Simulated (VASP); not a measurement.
# V3Si2 (P-3m1) in VASP: notebook

The runs below take V3Si2 through single point, relaxation of cell and atoms, with PBE.

Everything below comes from runs of VASP 6.6.1. Logs are shortened: lines on timing, memory, paths and dates and some standing lists are left out, and cuts for length are marked.

## (1) The cell of the first run

The structure is trigonal, space group P-3m1 (No. 164). Conventional cell: a = 3.762 Å, b = 3.762 Å, c = 6.079 Å, α = 90.00°, β = 90.00°, γ = 120.00°. Within 3.3 Å of V (site symmetry -3m) lie 6 Si at 2.50 Å and 6 V at 3.15 Å. Within 3.2 Å of V (site symmetry 3m) lie 4 Si at 2.41 to 2.57 Å and 6 V at 2.65 to 3.15 Å. Within 3.3 Å of Si (site symmetry 3m) lie 7 V at 2.41 to 2.57 Å and 3 Si at 3.29 Å.

## (2) Single point, PBE

INCAR reads:

```
SYSTEM = V3Si2
PREC     = Accurate       ! precision mode
ENCUT    = 520            ! plane-wave cutoff, eV
EDIFF    = 1E-6           ! SCF threshold, eV
ISMEAR   = 0              ! smearing method
SIGMA    = 0.1            ! smearing width, eV
LREAL    = .FALSE.        ! projectors in reciprocal space
LASPH    = .TRUE.         ! aspherical terms in the spheres
NELM     = 60             ! most SCF steps
ALGO     = Fast           ! electronic algorithm
ISIF     = 2              ! what is computed and relaxed
LWAVE    = .FALSE.        ! write WAVECAR
LCHARG   = .FALSE.        ! write CHGCAR
GGA      = PE             ! functional
NBANDS   = 32             ! bands
```

KPOINTS reads:

```
regular mesh
0
G
  6 6 4
  0 0 0
```

POSCAR reads:

```
V3Si2
1.0
    3.7619832234      0.0000000000      0.0000000000
   -1.8809916117      3.2579730401      0.0000000000
    0.0000000000      0.0000000000      6.0785539304
V Si
3 2
Direct
    0.0000000000      0.0000000000      0.0000000000
    0.3333333333      0.6666666667      0.6253910295
    0.6666666667      0.3333333333      0.3746089705
    0.3333333333      0.6666666667      0.2028778282
    0.6666666667      0.3333333333      0.7971221718
```

Potentials or basis: VASP PAW PBE potentials, release 64 (V_sv, Si).

Started as:

```console
$ cat potpaw_PBE.64/V_sv/POTCAR potpaw_PBE.64/Si/POTCAR > POTCAR
$ mpirun -np 1 vasp_std > vasp.out
```

OUTCAR:

```text
SYSTEM = V3Si2
   PREC = Accurate
   ENCUT = 520
   EDIFF = 1E-6
   ISMEAR = 0
   LREAL = .FALSE.
   LASPH = .TRUE.
   NELM = 60
   ISIF = 2
   GGA = PE

 ion  position               nearest neighbor table
   1  0.000  0.000  0.000-   4 2.50   5 2.50   5 2.50   4 2.50   5 2.50   4 2.50
   2  0.333  0.667  0.625-   5 2.41   5 2.41   5 2.41   4 2.57   3 2.65   3 2.65   3 2.65
   3  0.667  0.333  0.375-   4 2.41   4 2.41   4 2.41   5 2.57   2 2.65   2 2.65   2 2.65
   4  0.333  0.667  0.203-   3 2.41   3 2.41   3 2.41   1 2.50   1 2.50   1 2.50   2 2.57
   5  0.667  0.333  0.797-   2 2.41   2 2.41   2 2.41   1 2.50   1 2.50   1 2.50   3 2.57

  LATTYP: Found a hexagonal cell.
 ALAT       =     3.7619832234
 C/A-ratio  =     1.6157844332

  Lattice vectors:

 A1 = (   3.7619832234,   0.0000000000,   0.0000000000)
 A2 = (  -1.8809916117,   3.2579730401,   0.0000000000)
 A3 = (   0.0000000000,   0.0000000000,   6.0785539304)

Analysis of symmetry for initial positions (statically):
=====================================================================
 Subroutine PRICEL returns:
 Original cell was already a primitive cell.

 Routine SETGRP: Setting up the symmetry group for a
 hexagonal supercell.

 Subroutine GETGRP returns: Found 12 space group operations
 (whereof 12 operations were pure point group operations)
 out of a pool of 24 trial point group operations.

The static configuration has the point symmetry D_3d.

Analysis of symmetry for dynamics (positions and initial velocities):
=====================================================================
 Subroutine PRICEL returns:
 Original cell was already a primitive cell.

 Routine SETGRP: Setting up the symmetry group for a
 hexagonal supercell.

 Subroutine GETGRP returns: Found 12 space group operations
 (whereof 12 operations were pure point group operations)
 out of a pool of 24 trial point group operations.

The dynamic configuration has the point symmetry D_3d.

 Subroutine INISYM returns: Found 12 space group operations
 (whereof 12 operations are pure point group operations),
 and found     1 'primitive' translations

----------------------------------------------------------------------------------------

                                     Primitive cell

  volume of cell :      74.5014

  direct lattice vectors                    reciprocal lattice vectors
     3.761983223  0.000000000  0.000000000     0.265817241  0.153469655  0.000000000
    -1.880991612  3.257973040  0.000000000     0.000000000  0.306939311  0.000000000
     0.000000000  0.000000000  6.078553930     0.000000000  0.000000000  0.164512812

  length of vectors
     3.761983223  3.761983223  6.078553930     0.306939311  0.306939311  0.164512812

  position of ions in fractional coordinates (direct lattice)
     0.000000000  0.000000000  0.000000000
     0.333333333  0.666666667  0.625391030
     0.666666667  0.333333333  0.374608970
     0.333333333  0.666666667  0.202877828
     0.666666667  0.333333333  0.797122172

  ion indices of the primitive-cell ions
   primitive index   ion index
                 1           1
                 2           2
                 3           3
                 4           4
                 5           5

----------------------------------------------------------------------------------------

 KPOINTS: regular mesh

Automatic generation of k-mesh.
 Grid dimensions read from file:
 generate k-points for:    6    6    4

 Generating k-lattice:

  Cartesian coordinates                     Fractional coordinates (reciprocal lattice)
     0.044302873  0.025578276  0.000000000     0.166666667  0.000000000  0.000000000
     0.000000000  0.051156552  0.000000000     0.000000000  0.166666667  0.000000000
     0.000000000  0.000000000  0.041128203     0.000000000  0.000000000  0.250000000

  Length of vectors
     0.051156552  0.051156552  0.041128203

  Shift w.r.t. Gamma in fractional coordinates (k-lattice)
     0.000000000  0.000000000  0.000000000

 Subroutine IBZKPT returns following result:
 ===========================================

 Found     24 irreducible k-points:

 Following reciprocal coordinates:
            Coordinates               Weight
  0.000000  0.000000  0.000000      1.000000
  0.166667  0.000000  0.000000      6.000000
  0.333333 -0.000000  0.000000      6.000000
  0.500000  0.000000  0.000000      3.000000
  0.166667  0.166667  0.000000      6.000000
  0.333333  0.166667  0.000000     12.000000
[... 16 lines left out ...]
  0.333333  0.166667  0.500000     12.000000
  0.333333  0.333333  0.500000      2.000000
   k-points           NKPTS =     24   k-points in BZ     NKDIM =     24   number of bands    NBANDS=     32
   number of dos      NEDOS =    301   number of ions     NIONS =      5
   total plane-waves  NPLWV =  37632
   dimension x,y,z NGX =    28 NGY =   28 NGZ =   48
   dimension x,y,z NGXF=    56 NGYF=   56 NGZF=   96
   ions per type =               3   2
   NGX,Y,Z   is equivalent  to a cutoff of  12.37, 12.37, 13.13 a.u.
   NGXF,Y,Z  is equivalent  to a cutoff of  24.75, 24.75, 26.26 a.u.
 SYSTEM =  V3Si2
   PREC   = accura    normal or accurate (medium, high low for compatibility)
   ISTART =      0    job   : 0-new  1-cont  2-samecut
   ICHARG =      2    charge: 1-file 2-atom 10-const
   ISPIN  =      1    spin polarized calculation?
   LNONCOLLINEAR =      F non collinear calculations
   LSORBIT =      F    spin-orbit coupling
   LASPH  =      T    aspherical Exc in radial PAW
   ENCUT  =  520.0 eV  38.22 Ry    6.18 a.u.   6.99  6.99 11.30*2*pi/ulx,y,z
   NELM   =     60;   NELMIN=  2; NELMDL= -5     # of ELM steps
   EDIFF  = 0.1E-05   stopping-criterion for ELM
   LREAL  =      F    real-space projection
   EDIFFG = 0.1E-04   stopping-criterion for IOM
   NSW    =      0    number of steps for IOM
   IBRION =     -1    ionic relax: 0-MD 1-quasi-New 2-CG
   NFREE  =      0    steps in history (QN), initial steepest desc. (CG)
   ISIF   =      2    stress and relaxation
   ISYM   =      2    0-nonsym 1-usesym 2-fastsym
   POTIM  = 0.5000    time-step for ionic-motion
   TEBEG  =    0.0;   TEEND  =   0.0 temperature during run
   PSTRESS=    0.0 pullay stress
   NELECT =      47.0000    total number of electrons
   NUPDOWN=      -1.0000    fix difference up-down
   EMIN   =  10.00;   EMAX   =-10.00  energy-range for DOS
   EFERMI =   0.00;   METHOD = LEGACY
   ISMEAR =     0;   SIGMA  =   0.10  broadening in eV -4-tet -1-fermi 0-gaus
   EFERMI_NEDOS =   21; number of points for ismear=-14 and -15
   IALGO  =     68    algorithm
   IMIX   =      4    mixing-type and parameters
     AMIX     =   0.40;   BMIX     =  1.00
     AMIX_MAG =   1.60;   BMIX_MAG =  1.00
  volume/ion in A,a.u.               =      14.90       100.55
  Fermi-wavevector in a.u.,A,eV,Ry     =   1.404061  2.653290 26.822345  1.971387
  Thomas-Fermi vector in A             =   2.526660
   LORBIT       =      0    0 simple, 1 ext, 2 COOP (PROOUT), +10 PAW based schemes
   GGA     = PE    functional components
   LHFCALC =     F    Hartree Fock is set to
   AEXX    =    0.0000 exact exchange contribution
   IVDW    =     0    specifies the selected vdW correction
   LEPSILON=     F    determine dielectric tensor
   LRPA    =     F    only Hartree local field effects (RPA)
 non-spin polarized calculation
 RMM-DIIS sequential band-by-band and
 Gauss-broadening in eV      SIGMA  =   0.10
  energy-cutoff  :      520.00
  volume of cell :       74.50
 maximum number of plane-waves:      2020
   NGX = 13   NGY = 13   NGZ = 23

 number of electron      46.9999991 magnetization

 Free energy of the ion-electron system (eV)
  ---------------------------------------------------
  ext. energy  EPLUGINS =         0.00000000
  ---------------------------------------------------
  free energy    TOTEN  =       -37.86912335 eV

  energy without entropy =      -37.84159654  energy(sigma->0) =      -37.85535994

 E-fermi :   8.8714     XC(G=0): -11.6995

 val. band max:        8.8661701582   @ k =   0.3333   0.1667   0.0000
 cond. band min:       8.8840286645   @ k =   0.3333   0.3333   0.5000
 fundamental gap:      0.0178585062
 Fermi energy:         8.8714403308

 k-point     1 :       0.0000    0.0000    0.0000
  band No.  band energies     occupation
      1     -55.5394      2.00000
      2     -55.2314      2.00000
      3     -55.1335      2.00000
      4     -29.4032      2.00000
      5     -29.3976      2.00000
      6     -29.3976      2.00000
[... 24 lines left out ...]
     31      12.3199      0.00000
     32      13.3316      0.00000

 k-point     2 :       0.1667    0.0000    0.0000
  band No.  band energies     occupation
      1     -55.5390      2.00000
      2     -55.2253      2.00000
      3     -55.1389      2.00000
      4     -29.4059      2.00000
      5     -29.4036      2.00000
      6     -29.3997      2.00000
[... 24 lines left out ...]
     31      12.1329      0.00000
     32      12.8256      0.00000

 k-point     3 :       0.3333   -0.0000    0.0000
  band No.  band energies     occupation
      1     -55.5382      2.00000
      2     -55.2098      2.00000
      3     -55.1532      2.00000
      4     -29.4199      2.00000
      5     -29.4038      2.00000
      6     -29.4027      2.00000
[... 24 lines left out ...]
     31      11.3119      0.00000
     32      12.1913      0.00000

 k-point     4 :       0.5000    0.0000    0.0000
  band No.  band energies     occupation
      1     -55.5377      2.00000
      2     -55.1976      2.00000
      3     -55.1649      2.00000
      4     -29.4261      2.00000
      5     -29.4060      2.00000
      6     -29.4005      2.00000
[... 654 lines left out ...]
     31      11.8347      0.00000
     32      11.9697      0.00000

 k-point    23 :       0.3333    0.1667    0.5000
  band No.  band energies     occupation
      1     -55.5377      2.00000
      2     -55.1976      2.00000
      3     -55.1649      2.00000
      4     -29.4250      2.00000
      5     -29.4095      2.00000
      6     -29.4003      2.00000
[... 24 lines left out ...]
     31      11.4096      0.00000
     32      11.8315      0.00000

 k-point    24 :       0.3333    0.3333    0.5000
  band No.  band energies     occupation
      1     -55.5375      2.00000
      2     -55.1811      2.00000
      3     -55.1811      2.00000
      4     -29.4205      2.00000
      5     -29.4205      2.00000
      6     -29.4018      2.00000
[... 24 lines left out ...]
     31      11.1942      0.00000
     32      11.1942      0.00000

------------------------ aborting loop because EDIFF is reached ----------------------------------------

  FORCE on cell =-STRESS in cart. coord.  units (eV):
  Direction    XX          YY          ZZ          XY          YZ          ZX
  --------------------------------------------------------------------------------------
  -------------------------------------------------------------------------------------
  Total        0.0574482      0.0574482      0.1292876      0.0000000      0.0000000      0.0000000
  in kB        1.2354414      1.2354414      2.7803719      0.0000000      0.0000000      0.0000000
  external PRESSURE =       1.7504182 kB  Pullay stress =       0.0000000 kB

 VOLUME and BASIS-vectors are now :
 -----------------------------------------------------------------------------
  energy-cutoff  :      520.00
  volume of cell :       74.50
      direct lattice vectors                 reciprocal lattice vectors
     3.761983223  0.000000000  0.000000000     0.265817241  0.153469655  0.000000000
    -1.880991612  3.257973040  0.000000000     0.000000000  0.306939311  0.000000000
     0.000000000  0.000000000  6.078553930     0.000000000  0.000000000  0.164512812

 POSITION                                       TOTAL-FORCE (eV/Angst)
 -----------------------------------------------------------------------------------
      0.00000      0.00000      0.00000         0.000000      0.000000      0.000000
     -0.00000      2.17198      3.80147         0.000000     -0.000000      0.000783
      1.88099      1.08599      2.27708        -0.000000      0.000000     -0.000783
     -0.00000      2.17198      1.23320         0.000000      0.000000     -0.007835
      1.88099      1.08599      4.84535         0.000000     -0.000000      0.007835
 -----------------------------------------------------------------------------------
    total drift:                                0.000000     -0.000000     -0.000000

  FREE ENERGIE OF THE ION-ELECTRON SYSTEM (eV)
  ---------------------------------------------------
  free  energy   TOTEN  =       -37.8691233480 eV

  energy  without entropy=      -37.8415965378  energy(sigma->0) =      -37.85535994
```

Run time: 2.4 min. Hardware: 1 thread of Intel Xeon 8259CL, shared host; peak memory 0.2 GiB.

What came out:

| Property | Result |
| --- | --- |
| Free energy | -37.8691 eV |
| Pressure | 0.2 GPa |
| Largest force | 0.008 eV/Å |
| Band gap on the k mesh | zero (an odd number of electrons rules out a gap without spin polarisation) |

Forces on the atoms (eV/Å):
```
V    0.000  0.000  0.000
V    0.000  0.000  0.001
V    0.000  0.000 -0.001
Si   0.000  0.000 -0.008
Si   0.000  0.000  0.008
```

Levels at points of the mesh, in eV from the Fermi level:
```
           k point  band 22  band 23  band 24  band 25  band 26  band 27
(0.00, 0.00, 0.00)    -1.56     0.29     0.29     0.37     1.04     1.04
(0.50, 0.00, 0.00)    -0.80    -0.41     0.20     0.55     0.57     0.68
(0.00, 0.00, 0.50)    -0.87    -0.39    -0.39    -0.11    -0.04    -0.04
(0.50, 0.00, 0.50)    -0.80    -0.57     0.36     0.52     0.55     0.64
```

## (3) Single point, PBE

INCAR reads:

```
ALGO     = Fast           # electronic algorithm
EDIFF    = 1E-7           # SCF threshold, eV
ENCUT    = 520            # plane-wave cutoff, eV
GGA      = PE             # functional
ISIF     = 2              # what is computed and relaxed
ISMEAR   = 0              # smearing method
LASPH    = True           # aspherical terms in the spheres
LCHARG   = True           # write CHGCAR
LELF     = True           # ELF
LREAL    = False          # projectors in reciprocal space
LVHAR    = True         
LWAVE    = False          # write WAVECAR
NBANDS   = 32             # bands
NELM     = 60             # most SCF steps
PREC     = Accurate       # precision mode
SIGMA    = 0.1            # smearing width, eV
```

KPOINTS reads:

```
k-points
0
Gamma
  12 12 6
```

POSCAR reads:

```
V3Si2
1.0
    3.7652330985      0.0000000000      0.0000000000
   -1.8826165492      3.2607875144      0.0000000000
    0.0000000000      0.0000000000      6.0739005928
V Si
3 2
Direct
    0.0000000000      0.0000000000      0.0000000000
    0.3333333333      0.6666666667      0.6249905462
    0.6666666667      0.3333333333      0.3750094538
    0.3333333333      0.6666666667      0.2030922132
    0.6666666667      0.3333333333      0.7969077868
```

Potentials or basis: VASP PAW PBE potentials, release 64 (V_sv, Si).

Started as:

```console
$ cat potpaw_PBE.64/V_sv/POTCAR potpaw_PBE.64/Si/POTCAR > POTCAR
$ mpirun -np 1 vasp_std > vasp.out
```

It took 9.6 min on 1 thread of Intel Xeon 8259CL, shared host; peak memory 0.32 GiB.

Results (log left out):

```
Free energy            : -37.8780 eV
Pressure               : 0.1 GPa
Largest force          : 0.008 eV/Å
Band gap on the k mesh : zero (an odd number of electrons rules out a gap without spin polarisation)
```

Forces in eV/Å, atoms in the order of the input:
```
V    0.000  0.000  0.000
V    0.000  0.000  0.007
V    0.000  0.000 -0.007
Si   0.000  0.000 -0.008
Si   0.000  0.000  0.008
```

Levels at points of the mesh, in eV from the Fermi level:
```csv
k point,band 19,band 20,band 21,band 22,band 23,band 24,band 25,band 26,band 27,band 28
"(0.00, 0.00, 0.00)",-2.06,-1.62,-1.62,-1.56,0.28,0.28,0.36,1.04,1.04,1.17
"(0.50, 0.00, 0.00)",-2.43,-2.06,-1.56,-0.79,-0.41,0.19,0.55,0.55,0.67,0.86
"(0.00, 0.00, 0.50)",-1.52,-1.02,-0.88,-0.88,-0.39,-0.39,-0.12,-0.03,-0.03,1.39
"(0.50, 0.00, 0.50)",-2.13,-2.04,-1.24,-0.79,-0.57,0.36,0.50,0.54,0.64,0.83
```

## (4) Single point, PBE, collinear spin, ferromagnetic start

This run uses another cell than the first one, of 13.39 Å³/atom.

INCAR reads:

```
PREC = Accurate ; ENCUT = 520
EDIFF = 1E-7 ; ISMEAR = 0
SIGMA = 0.1 ; LREAL = False
LASPH = True ; NELM = 150
ALGO = Normal ; ISIF = 2
LWAVE = False ; LCHARG = False
ISPIN = 2 ; MAGMOM = 2 2 2 0 0
LORBIT = 11 ; LMAXMIX = 4
GGA = PE ; NBANDS = 36
```

KPOINTS reads:

```
Automatic mesh
0
Gamma
  6 6 4
```

POSCAR reads:

```
V3Si2
1.0
    3.6765483087      0.0000000000      0.0000000000
   -1.8382741543      3.1839842335      0.0000000000
    0.0000000000      0.0000000000      5.7201119625
V Si
3 2
Direct
    0.0000000000      0.0000000000      0.0000000000
    0.3333333333      0.6666666667      0.6450000000
    0.6666666667      0.3333333333      0.3550000000
    0.3333333333      0.6666666667      0.2450000000
    0.6666666667      0.3333333333      0.7550000000
```

Started as:

```console
$ cat potpaw_PBE.64/V_sv/POTCAR potpaw_PBE.64/Si/POTCAR > POTCAR
$ mpirun -np 1 vasp_std > vasp.out
```

Run time: 4.6 min. Hardware: 1 thread of Intel Xeon 8259CL, shared host; peak memory 0.25 GiB.

Results (log left out):

```yaml
Free_energy: -36.3067 eV
Pressure: 29.4 GPa
Largest_force: 3.675 eV/Å
Net_moment: 0.00 μB per cell
Valence_electrons_inside_the_program's_atomic_spheres: V 11.49, 11.93 (each value once); Si 1.92
```

Forces in eV/Å, atoms in the order of the input:
```
V    0.000  0.000  0.000
V    0.000  0.000 -0.144
V    0.000  0.000  0.144
Si   0.000  0.000 -3.675
Si   0.000  0.000  3.675
```

Stress tensor (GPa, compression positive):
```
30.41  0.00  0.00
 0.00 30.41  0.00
 0.00  0.00 27.39
```

Levels at points of the mesh, in eV from the Fermi level:
Spin up:
```csv
k point,band 21,band 22,band 23,band 24,band 25,band 26
"(0.00, 0.00, 0.00)",-1.85,-1.47,0.05,0.40,0.40,1.20
"(0.50, 0.00, 0.00)",-1.36,-0.88,-0.54,0.27,0.37,0.38
"(0.00, 0.00, 0.50)",-1.10,-0.65,-0.06,-0.06,-0.06,-0.06
"(0.50, 0.00, 0.50)",-1.42,-1.01,-0.88,0.23,0.30,0.51
```
Spin down:
| k point | band 21 | band 22 | band 23 | band 24 | band 25 | band 26 |
| --- | --- | --- | --- | --- | --- | --- |
| (0.00, 0.00, 0.00) | -1.85 | -1.47 | 0.05 | 0.39 | 0.39 | 1.20 |
| (0.50, 0.00, 0.00) | -1.36 | -0.88 | -0.54 | 0.27 | 0.37 | 0.38 |
| (0.00, 0.00, 0.50) | -1.10 | -0.65 | -0.06 | -0.06 | -0.06 | -0.06 |
| (0.50, 0.00, 0.50) | -1.42 | -1.01 | -0.88 | 0.23 | 0.30 | 0.51 |

Caveat: the cell stands under pressure; the moments typed at the start vanished in this run; forces of over 1 eV/Å act on the atoms, so gaps and moduli don't describe the material at rest.

(Part 1 of 2 ends here.)
